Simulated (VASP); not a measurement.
Wanted: the native input for a VASP 6.6.1 run.

| Quantity | Value |
| --- | --- |
| Task | single point |
| Functional | PBE-based screened hybrid with 40 % exact exchange |
| Potentials or basis | VASP PAW PBE potentials, release 64 (Te, Pb_d) |
| Cutoff | 520 eV |
| k mesh | 4 × 4 × 4 |
| Occupations | gaussian, width 0.01 eV |
| Spin | no spin polarisation |
| Dipole correction | no |
| Grid for exact exchange (PRECFOCK) | Normal |
| Share of exact exchange | 0.4 |
| Further INCAR settings | ALGO = Normal; EDIFF = 1e-06; NBANDS = 17 |
| Screening parameter | 0.3 1/Å |

The system is TePb.

```
Te Pb
1.0
     0.00000    3.26786    3.26786
     3.26786    0.00000    3.26786
     3.26786    3.26786    0.00000
Te Pb
1 1
Cartesian
  3.2679 3.2679 3.2679
  0.0000 0.0000 0.0000
```

These files were run (other wordings do the same):

POSCAR

```
TePb
1.0
    0.0000000000      3.2678555508      3.2678555508
    3.2678555508      0.0000000000      3.2678555508
    3.2678555508      3.2678555508      0.0000000000
Te Pb
1 1
Direct
    0.5000000000      0.5000000000      0.5000000000
    0.0000000000      0.0000000000      0.0000000000
```

INCAR.step1

```
SYSTEM = TePb
PREC     = Accurate       ! precision mode
ENCUT    = 520            ! plane-wave cutoff, eV
EDIFF    = 1E-5           ! SCF threshold, eV
ISMEAR   = 0              ! smearing method
SIGMA    = 0.01           ! smearing width, eV
LREAL    = .False.        ! projectors in reciprocal space
LASPH    = .True.         ! aspherical terms in the spheres
NELM     = 60             ! most SCF steps
ALGO     = Normal         ! electronic algorithm
ISIF     = 2              ! what is computed and relaxed
LWAVE    = .True.         ! write WAVECAR
LCHARG   = .False.        ! write CHGCAR
GGA      = PE             ! functional
NBANDS   = 17             ! bands
```

INCAR.step2

```
SYSTEM = TePb
PREC     = Accurate       ! precision mode
ENCUT    = 520            ! plane-wave cutoff, eV
EDIFF    = 1E-6           ! SCF threshold, eV
ISMEAR   = 0              ! smearing method
SIGMA    = 0.01           ! smearing width, eV
LREAL    = .False.        ! projectors in reciprocal space
LASPH    = .True.         ! aspherical terms in the spheres
NELM     = 60             ! most SCF steps
ALGO     = Normal         ! electronic algorithm
ISIF     = 2              ! what is computed and relaxed
LWAVE    = .False.        ! write WAVECAR
LCHARG   = .False.        ! write CHGCAR
GGA      = PE             ! functional
LHFCALC  = .True.         ! exact exchange
AEXX     = 0.4            ! exact-exchange fraction
HFSCREEN = 0.3            ! screening, 1/A
PRECFOCK = Normal       
ISTART   = 1            
NBANDS   = 17             ! bands
```

KPOINTS

```
Automatic mesh
0
Gamma
  4 4 4
  0 0 0
```

Potentials or basis: VASP PAW PBE potentials, release 64 (Te, Pb_d).

Run with:

```bash
$ cat potpaw_PBE.64/Te/POTCAR potpaw_PBE.64/Pb_d/POTCAR > POTCAR
$ cp INCAR.step1 INCAR
$ mpirun -np 1 vasp_std > vasp.out
$ cp INCAR.step2 INCAR
$ mpirun -np 1 vasp_std > vasp.out
```

It gave:

| Item | Value |
| --- | --- |
| Pressure | -1.0 GPa |
| Band gap on the k mesh | 1.21 eV |

Caveat: the PAW data sets were made with another functional, which shifts forces and pressure a little; spin-orbit coupling is left out, which moves the levels of the heavy elements.

It took 14 min on 1 thread of Intel(R) Xeon(R) Platinum 8124M CPU @ 3.00GHz (Skylake/Cascade Lake) (shared host), peak memory 0.32 GiB.
